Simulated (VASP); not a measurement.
Runs of VASP 6.6.1 on HgTe. The structure is that of space group P3_121 (No. 152), or close to it. The cells are those of the table. 

```tsv
cell	gap on the mesh (eV)	pressure (GPa)	largest force (eV/Å)
a = 4.776, b = 4.776, c = 10.694 Å, angles 90.0, 90.0, 120.0°, 6 atoms	0.48	-4.8	0.43
a = 4.528, b = 4.528, c = 10.137 Å, angles 90.0, 90.0, 120.0°, 6 atoms	(c)	1.3	0.64
a = 4.593, b = 4.593, c = 10.282 Å, angles 90.0, 90.0, 120.0°, 6 atoms	0.64	-0.8	0.30
a = 4.717, b = 4.717, c = 10.560 Å, angles 90.0, 90.0, 120.0°, 6 atoms	0.53	(a)	0.23
a = 4.835, b = 4.835, c = 10.824 Å, angles 90.0, 90.0, 120.0°, 6 atoms	0.44	(b)	0.60
```

Alike in all rows: task single point; level PBEsol+D4; potentials or basis VASP PAW PBE potentials, release 64 (Hg, Te); no spin polarisation; k mesh 4 × 4 × 2; cutoff (eV) 500; smearing gaussian 0.01 eV.

Q: Fill in the values left out.

A: (a) -3.8; (b) -5.5; (c) 0.59.

Caveats: the PAW data sets were made with another functional, which shifts forces and pressure a little; spin-orbit coupling is left out, which moves the levels of the heavy elements; the cell stands under tension (at least some runs).

A k mesh can miss the band edges, and the runs leave out spin-orbit coupling on Hg, Te.

Run times: 5 timed runs behind this (PBEsol+D4 single point; inputs of 6 atoms) took 37 to 76 s of wall time each (median 63 s), on one MPI rank of Intel Xeon 8481C. Launch command: `mpirun -np 1 vasp_std > vasp.out`. The hosts were shared with other jobs, which can slow a run.
